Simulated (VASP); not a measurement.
Wanted: the native input for a VASP 6.6.1 run.

| Property | Result |
| --- | --- |
| Task | relaxation of cell and atoms |
| Functional | PBEsol |
| Potentials or basis | VASP PAW PBE potentials, release 64 (Li_sv, F) |
| Cutoff | 600 eV |
| k mesh | 9 × 9 × 3 |
| Occupations | gaussian, width 0.02 eV |
| Spin | no spin polarisation |
| Dipole correction | no |
| Further INCAR settings | ALGO = Normal; EDIFF = 1e-06; IBRION = 2; EDIFFG = -0.01; NSW = 65; ISIF = 3 |

The structure of LiF lies in POSCAR:

```
LiF
1.0
    3.0929711670      0.0000000000      0.0000000000
   -1.5464855835      2.6785916038      0.0000000000
    0.0000000000      0.0000000000      9.6413658661
Li F
4 4
Direct
    0.0000000000      0.0000000000      0.0000000000
    0.3333333333      0.6666666667      0.2500000000
    0.6666666667      0.3333333333      0.5000000000
    0.3333333333      0.6666666667      0.7500000000
    0.0000000000      0.0000000000      0.1875000000
    0.3333333333      0.6666666667      0.4375000000
    0.6666666667      0.3333333333      0.6875000000
    0.3333333333      0.6666666667      0.9375000000
```

The input as run:

INCAR

```
PREC = Accurate ; ENCUT = 600
EDIFF = 1E-6 ; ISMEAR = 0
SIGMA = 0.02 ; LREAL = F
LASPH = T ; NELM = 60
ALGO = Normal ; ISIF = 3
LWAVE = F ; LCHARG = F
GGA = PS ; IBRION = 2
NSW = 65 ; EDIFFG = -0.01
```

KPOINTS

```
regular mesh
0
Gamma
  9 9 3
```

Potentials or basis: VASP PAW PBE potentials, release 64 (Li_sv, F).

Run with:

```sh
$ cat potpaw_PBE.64/Li_sv/POTCAR potpaw_PBE.64/F/POTCAR > POTCAR
$ mpirun -np 1 vasp_std > vasp.out
```

Results of the run:

The relaxed volume is 9.97 Å³/atom and the relaxed cell is a = 3.062 Å, b = 3.062 Å, c = 9.824 Å, α = 90.00°, β = 90.00°, γ = 120.00°. The space group after relaxing (to 0.1 Å) is P6_3mc (No. 186) and the energy gained by relaxing is 4.0 meV/atom. The ionic steps are 10 and the pressure after relaxing is 0.0 GPa. The band gap on the k mesh is 7.66 eV.

Caveat: the cutoff is under 1.25 times the usual one of these potentials, so pressure, stress and relaxed cells hold a basis-set (Pulay) error; the PAW data sets were made with another functional, which shifts forces and pressure a little.

Wall time 4.9 min on 1 thread of Oxide Virtual Turin-like Processor, with other jobs on the host, peak memory 0.21 GiB.
